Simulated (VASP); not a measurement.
# BN (Cmmm) in VASP: further runs

The runs below take BN through single point, relaxation of cell and atoms, with r2SCAN.

Everything below comes from runs of VASP 6.6.1. Logs are shortened: lines on timing, memory, paths and dates and some standing lists are left out, and cuts for length are marked.

### Step 1. The cell of the first run

The structure is orthorhombic, space group Cmmm (No. 65). Conventional cell: a = 5.313 Å, b = 5.579 Å, c = 2.607 Å, α = 90.00°, β = 90.00°, γ = 90.00°. Within 1.7 Å of B (site symmetry mmm) lie 2 N at 1.30 Å. N (site symmetry mmm) has 2 B at 1.30 Å within 1.7 Å.

### Step 2. Single point, r2SCAN

The input, POSCAR:

```
BN
1.0
    2.6566859560     -2.7892844012      0.0000000000
    2.6566859560      2.7892844012      0.0000000000
    0.0000000000      0.0000000000      2.6065776533
B N
1 1
Direct
    0.5000000000      0.5000000000      0.0000000000
    0.5000000000      0.5000000000      0.5000000000
```

The input, INCAR.step1:

```
SYSTEM = BN
PREC     = Accurate       ! precision mode
ENCUT    = 520            ! plane-wave cutoff, eV
ISMEAR   = 0              ! smearing method
SIGMA    = 0.02           ! smearing width, eV
LREAL    = .FALSE.        ! projectors in reciprocal space
LASPH    = .TRUE.         ! aspherical terms in the spheres
NELM     = 100            ! most SCF steps
NBANDS   = 11             ! bands
GGA      = PE             ! functional
ALGO     = Normal         ! electronic algorithm
EDIFF    = 1E-4           ! SCF threshold, eV
LWAVE    = .TRUE.         ! write WAVECAR
LCHARG   = .FALSE.        ! write CHGCAR
```

The input, INCAR.step2:

```
SYSTEM = BN
PREC     = Accurate       ! precision mode
ENCUT    = 520            ! plane-wave cutoff, eV
EDIFF    = 1E-7           ! SCF threshold, eV
ISMEAR   = 0              ! smearing method
SIGMA    = 0.02           ! smearing width, eV
LREAL    = .FALSE.        ! projectors in reciprocal space
LASPH    = .TRUE.         ! aspherical terms in the spheres
NELM     = 100            ! most SCF steps
ALGO     = Normal         ! electronic algorithm
ISIF     = 2              ! what is computed and relaxed
LWAVE    = .FALSE.        ! write WAVECAR
LCHARG   = .FALSE.        ! write CHGCAR
METAGGA  = R2SCAN         ! meta-GGA
LMIXTAU  = .TRUE.       
NBANDS   = 11             ! bands
ISTART   = 1
```

The input, KPOINTS:

```
Automatic mesh
0
G
  6 6 10
  0 0 0
```

Potentials or basis: VASP PAW PBE potentials, release 64 (B, N).

Command:

```
> cat potpaw_PBE.64/B/POTCAR potpaw_PBE.64/N/POTCAR > POTCAR
> cp INCAR.step1 INCAR
> mpirun -np 1 vasp_std > vasp.out
> cp INCAR.step2 INCAR
> mpirun -np 1 vasp_std > vasp.out
```

OUTCAR:

```text
SYSTEM = BN
   PREC = Accurate
   ENCUT = 520
   EDIFF = 1E-7
   ISMEAR = 0
   LREAL = .FALSE.
   LASPH = .TRUE.
   NELM = 100
   ISIF = 2
   METAGGA = R2SCAN
   ISTART = 1

 ion  position               nearest neighbor table
   1  0.500  0.500  0.000-   2 1.30   2 1.30
   2  0.500  0.500  0.500-   1 1.30   1 1.30

  LATTYP: Found a base centered orthorhombic cell.
 ALAT       =     5.3133719120
 B/A-ratio  =     1.0499112230
 C/A-ratio  =     0.4905693967

  Lattice vectors:

 A1 = (   2.6566859560,  -2.7892844012,   0.0000000000)
 A2 = (   2.6566859560,   2.7892844012,   0.0000000000)
 A3 = (   0.0000000000,   0.0000000000,   2.6065776533)

Analysis of symmetry for initial positions (statically):
=====================================================================
 Subroutine PRICEL returns:
 Original cell was already a primitive cell.

 Routine SETGRP: Setting up the symmetry group for a
 base centered orthorhombic supercell.

 Subroutine GETGRP returns: Found  8 space group operations
 (whereof  8 operations were pure point group operations)
 out of a pool of  8 trial point group operations.

The static configuration has the point symmetry D_2h.

Analysis of symmetry for dynamics (positions and initial velocities):
=====================================================================
 Subroutine PRICEL returns:
 Original cell was already a primitive cell.

 Routine SETGRP: Setting up the symmetry group for a
 base centered orthorhombic supercell.

 Subroutine GETGRP returns: Found  8 space group operations
 (whereof  8 operations were pure point group operations)
 out of a pool of  8 trial point group operations.

The dynamic configuration has the point symmetry D_2h.

 Subroutine INISYM returns: Found  8 space group operations
 (whereof  8 operations are pure point group operations),
 and found     1 'primitive' translations

----------------------------------------------------------------------------------------

                                     Primitive cell

  volume of cell :      38.6308

  direct lattice vectors                    reciprocal lattice vectors
     2.656685956 -2.789284401  0.000000000     0.188204405 -0.179257447  0.000000000
     2.656685956  2.789284401  0.000000000     0.188204405  0.179257447  0.000000000
     0.000000000  0.000000000  2.606577653     0.000000000  0.000000000  0.383644814

  length of vectors
     3.852023850  3.852023850  2.606577653     0.259911774  0.259911774  0.383644814

  position of ions in fractional coordinates (direct lattice)
     0.500000000  0.500000000  0.000000000
     0.500000000  0.500000000  0.500000000

  ion indices of the primitive-cell ions
   primitive index   ion index
                 1           1
                 2           2

----------------------------------------------------------------------------------------

 KPOINTS: Automatic mesh

Automatic generation of k-mesh.
 Grid dimensions read from file:
 generate k-points for:    6    6   10

 Generating k-lattice:

  Cartesian coordinates                     Fractional coordinates (reciprocal lattice)
     0.031367401 -0.029876241  0.000000000     0.166666667  0.000000000  0.000000000
     0.031367401  0.029876241  0.000000000     0.000000000  0.166666667  0.000000000
     0.000000000  0.000000000  0.038364481     0.000000000  0.000000000  0.100000000

  Length of vectors
     0.043318629  0.043318629  0.038364481

  Shift w.r.t. Gamma in fractional coordinates (k-lattice)
     0.000000000  0.000000000  0.000000000

 Subroutine IBZKPT returns following result:
 ===========================================

 Found     78 irreducible k-points:

 Following reciprocal coordinates:
            Coordinates               Weight
  0.000000  0.000000  0.000000      1.000000
  0.166667  0.000000  0.000000      4.000000
  0.333333  0.000000  0.000000      4.000000
  0.500000  0.000000  0.000000      2.000000
  0.166667  0.166667  0.000000      2.000000
  0.333333  0.166667  0.000000      4.000000
[... 16 lines left out ...]
  0.333333  0.333333  0.100000      4.000000
  0.500000  0.333333  0.100000      8.000000
 [... further k-points ...]
   k-points           NKPTS =     78   k-points in BZ     NKDIM =     78   number of bands    NBANDS=     11
   number of dos      NEDOS =    301   number of ions     NIONS =      2
   total plane-waves  NPLWV =  18000
   dimension x,y,z NGX =    30 NGY =   30 NGZ =   20
   dimension x,y,z NGXF=    60 NGYF=   60 NGZF=   40
   ions per type =               1   1
   NGX,Y,Z   is equivalent  to a cutoff of  12.95, 12.95, 12.76 a.u.
   NGXF,Y,Z  is equivalent  to a cutoff of  25.89, 25.89, 25.51 a.u.
 SYSTEM =  BN
   PREC   = accura    normal or accurate (medium, high low for compatibility)
   ISTART =      1    job   : 0-new  1-cont  2-samecut
   ICHARG =      0    charge: 1-file 2-atom 10-const
   ISPIN  =      1    spin polarized calculation?
   LNONCOLLINEAR =      F non collinear calculations
   LSORBIT =      F    spin-orbit coupling
   LASPH  =      T    aspherical Exc in radial PAW
   ENCUT  =  520.0 eV  38.22 Ry    6.18 a.u.   7.16  7.16  4.85*2*pi/ulx,y,z
   NELM   =    100;   NELMIN=  2; NELMDL=  0     # of ELM steps
   EDIFF  = 0.1E-06   stopping-criterion for ELM
   LREAL  =      F    real-space projection
   EDIFFG = 0.1E-05   stopping-criterion for IOM
   NSW    =      0    number of steps for IOM
   IBRION =     -1    ionic relax: 0-MD 1-quasi-New 2-CG
   NFREE  =      0    steps in history (QN), initial steepest desc. (CG)
   ISIF   =      2    stress and relaxation
   ISYM   =      2    0-nonsym 1-usesym 2-fastsym
   POTIM  = 0.5000    time-step for ionic-motion
   TEBEG  =    0.0;   TEEND  =   0.0 temperature during run
   PSTRESS=    0.0 pullay stress
   NELECT =       8.0000    total number of electrons
   NUPDOWN=      -1.0000    fix difference up-down
   EMIN   =  10.00;   EMAX   =-10.00  energy-range for DOS
   EFERMI =   0.00;   METHOD = LEGACY
   ISMEAR =     0;   SIGMA  =   0.02  broadening in eV -4-tet -1-fermi 0-gaus
   EFERMI_NEDOS =   21; number of points for ismear=-14 and -15
   IALGO  =     38    algorithm
   IMIX   =      4    mixing-type and parameters
     AMIX     =   0.40;   BMIX     =  1.00
     AMIX_MAG =   1.60;   BMIX_MAG =  1.00
  volume/ion in A,a.u.               =      19.32       130.35
  Fermi-wavevector in a.u.,A,eV,Ry     =   0.968561  1.830315 12.763764  0.938110
  Thomas-Fermi vector in A             =   2.098541
   LORBIT       =      0    0 simple, 1 ext, 2 COOP (PROOUT), +10 PAW based schemes
   METAGGA = R2SCAN    functional components
   LHFCALC =     F    Hartree Fock is set to
   AEXX    =    0.0000 exact exchange contribution
   IVDW    =     0    specifies the selected vdW correction
   LEPSILON=     F    determine dielectric tensor
   LRPA    =     F    only Hartree local field effects (RPA)
 non-spin polarized calculation
 Gauss-broadening in eV      SIGMA  =   0.02
  energy-cutoff  :      520.00
  volume of cell :       38.63
 maximum number of plane-waves:      1058
 NGX is ok and might be reduce to    30

 number of electron       8.0000000 magnetization

 Free energy of the ion-electron system (eV)
  ---------------------------------------------------
  ext. energy  EPLUGINS =         0.00000000
  ---------------------------------------------------
  free energy    TOTEN  =       -17.57790604 eV

  energy without entropy =      -17.57790604  energy(sigma->0) =      -17.57790604

 E-fermi :  -2.3621     XC(G=0):  -6.9424

 val. band max:       -2.5271852987   @ k =   0.5000   0.0000   0.5000
 cond. band min:       1.0058041757   @ k =   0.5000   0.0000   0.5000
 fundamental gap:      3.5329894744
 Fermi energy:        -2.3620736786

 k-point     1 :       0.0000    0.0000    0.0000
  band No.  band energies     occupation
      1     -18.9799      2.00000
      2      -9.8531      2.00000
      3      -5.8862      2.00000
      4      -5.8553      2.00000
      5       1.9082      0.00000
      6       8.0788      0.00000
      7       9.6841      0.00000
      8      10.7773      0.00000
      9      10.7836      0.00000
     10      14.7463      0.00000
     11      15.3277      0.00000

 k-point     2 :       0.1667    0.0000    0.0000
  band No.  band energies     occupation
      1     -18.9609      2.00000
      2      -9.8512      2.00000
      3      -6.0993      2.00000
      4      -5.8508      2.00000
      5       2.3781      0.00000
      6       7.8918      0.00000
      7       9.4579      0.00000
      8      10.7962      0.00000
      9      11.3101      0.00000
     10      13.0346      0.00000
     11      14.2528      0.00000

 k-point     3 :       0.3333    0.0000    0.0000
  band No.  band energies     occupation
      1     -18.9220      2.00000
      2      -9.8470      2.00000
      3      -6.5094      2.00000
      4      -5.8123      2.00000
      5       3.5166      0.00000
      6       6.7522      0.00000
      7       9.8839      0.00000
      8      10.8655      0.00000
      9      11.6142      0.00000
     10      11.9654      0.00000
     11      13.8501      0.00000

 k-point     4 :       0.5000    0.0000    0.0000
  band No.  band energies     occupation
      1     -18.9024      2.00000
      2      -9.8449      2.00000
      3      -6.6973      2.00000
      4      -5.7926      2.00000
      5       4.5959      0.00000
      6       5.5969      0.00000
      7      10.2574      0.00000
      8      11.0625      0.00000
      9      11.1996      0.00000
     10      11.5033      0.00000
     11      15.2752      0.00000

 k-point     5 :       0.1667    0.1667    0.0000
  band No.  band energies     occupation
      1     -18.9416      2.00000
      2      -9.8491      2.00000
      3      -6.1128      2.00000
      4      -6.0414      2.00000
      5       2.8695      0.00000
      6       7.9705      0.00000
      7       8.6444      0.00000
      8      11.3377      0.00000
      9      11.5022      0.00000
     10      12.1010      0.00000
     11      15.6873      0.00000
[... 211 lines left out ...]
 k-point    21 :      -0.3333    0.1667    0.1000
  band No.  band energies     occupation
      1     -18.8538      2.00000
      2      -9.9918      2.00000
      3      -6.2672      2.00000
      4      -5.8148      2.00000
      5       4.0767      0.00000
      6       7.0383      0.00000
      7       8.9970      0.00000
      8      10.0269      0.00000
      9      10.9255      0.00000
     10      11.7122      0.00000
     11      15.8381      0.00000

 k-point    22 :      -0.1667    0.1667    0.1000
  band No.  band energies     occupation
      1     -18.8904      2.00000
      2     -10.0004      2.00000
      3      -5.8857      2.00000
      4      -5.8521      2.00000
      5       3.0353      0.00000
      6       8.2091      0.00000
      7       8.8121      0.00000
      8      10.3587      0.00000
      9      10.6308      0.00000
     10      11.5470      0.00000
     11      16.2957      0.00000

 k-point    23 :       0.3333    0.3333    0.1000
  band No.  band energies     occupation
      1     -18.8178      2.00000
      2      -9.9834      2.00000
      3      -6.2103      2.00000
      4      -6.1904      2.00000
      5       4.9756      0.00000
      6       7.0613      0.00000
      7       7.8331      0.00000
      8       9.5816      0.00000
      9      11.7770      0.00000
     10      11.9918      0.00000
     11      18.1008      0.00000

 k-point    24 :       0.5000    0.3333    0.1000
  band No.  band energies     occupation
      1     -18.8004      2.00000
      2      -9.9793      2.00000
      3      -6.3711      2.00000
      4      -6.1555      2.00000
      5       5.2738      0.00000
      6       6.6780      0.00000
      7       8.2367      0.00000
      8       9.0253      0.00000
      9      11.8907      0.00000
     10      12.4662      0.00000
     11      17.9644      0.00000

 [... further k-points ...]
[... 5 lines left out ...]
  --------------------------------------------------------------------------------------
  -------------------------------------------------------------------------------------
  Total       -0.0334233     -0.0247838     -0.1713871     -0.0000000      0.0000000      0.0000000
  in kB       -1.3861999     -1.0278868     -7.1081252     -0.0000000      0.0000000      0.0000000
  external PRESSURE =      -3.1740707 kB  Pullay stress =       0.0000000 kB

 VOLUME and BASIS-vectors are now :
 -----------------------------------------------------------------------------
  energy-cutoff  :      520.00
  volume of cell :       38.63
      direct lattice vectors                 reciprocal lattice vectors
     2.656685956 -2.789284401  0.000000000     0.188204405 -0.179257447  0.000000000
     2.656685956  2.789284401  0.000000000     0.188204405  0.179257447  0.000000000
     0.000000000  0.000000000  2.606577653     0.000000000  0.000000000  0.383644814

 POSITION                                       TOTAL-FORCE (eV/Angst)
 -----------------------------------------------------------------------------------
      2.65669      0.00000      0.00000         0.000000     -0.000000      0.000000
      2.65669      0.00000      1.30329        -0.000000      0.000000      0.000000
 -----------------------------------------------------------------------------------
    total drift:                                0.000000      0.000000      0.000000

  FREE ENERGIE OF THE ION-ELECTRON SYSTEM (eV)
  ---------------------------------------------------
  free  energy   TOTEN  =       -17.5779060424 eV

  energy  without entropy=      -17.5779060424  energy(sigma->0) =      -17.57790604
```

Run time: 47 s. Hardware: 1 thread of Intel Xeon 6975P-C (Granite Rapids), shared host; peak memory 0.16 GiB.

Results:

```
Free energy            : -17.5779 eV
Pressure               : -0.3 GPa
Band gap on the k mesh : 3.53 eV
```

Caveat: the PAW data sets were made with another functional, which shifts forces and pressure a little. A k mesh can miss the band edges.

(Part 1 of 2 ends here.)
